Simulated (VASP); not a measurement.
Here is a VASP 6.6.1 calculation.

File INCAR:

```
  PREC = Accurate
  ENCUT = 600
  EDIFF = 1E-6
  ISMEAR = 0
  SIGMA = 0.1
  LREAL = F
  LASPH = T
  NELM = 150
  ALGO = Normal
  ISIF = 3
  LWAVE = F
  LCHARG = F
  ISPIN = 2
  MAGMOM = 0 0 0 0 0 1
  LORBIT = 11
  LMAXMIX = 4
  GGA = PE
  IBRION = 2
  NSW = 90
  EDIFFG = -0.04
```

KPOINTS

```
regular mesh
0
Gamma
  4 4 4
```

Contents of POSCAR:

```
Y5N
1.0
    0.0000000000      4.0461876000      4.0461876000
    4.0461876000      0.0000000000      4.0461876000
    4.0461876000      4.0461876000      0.0000000000
Y N
5 1
Direct
    0.3719714300      0.8760095200      0.8760095200
    0.8760095200      0.8760095200      0.8760095200
    0.2500000000      0.2500000000      0.2500000000
    0.8760095200      0.8760095200      0.3719714300
    0.8760095200      0.3719714300      0.8760095200
    0.5000000000      0.5000000000      0.5000000000
```

Potentials or basis: VASP PAW PBE potentials, release 64 (Y_sv, N).

Command:

```sh
$ cat potpaw_PBE.64/Y_sv/POTCAR potpaw_PBE.64/N/POTCAR > POTCAR
$ mpirun -np 1 vasp_std > vasp.out
```

Estimate the space group after relaxing (to 0.1 Å).

F-43m (No. 216).

Predict the net moment.

0.01 μB per cell.

Estimate the band gap on the k mesh.

zero (filled and empty bands overlap).

Forces in eV/Å, atoms in the order of the input:
```
Y    0.004 -0.004 -0.004
Y    0.004  0.004  0.004
Y    0.000  0.000  0.000
Y   -0.004 -0.004  0.004
Y   -0.004  0.004 -0.004
N    0.000  0.000  0.000
```

The PBE cell relaxation behind this (6 atoms in its input) took 17 min on one MPI rank of virtual AMD Turin. The host was shared with other jobs, which can slow a run.
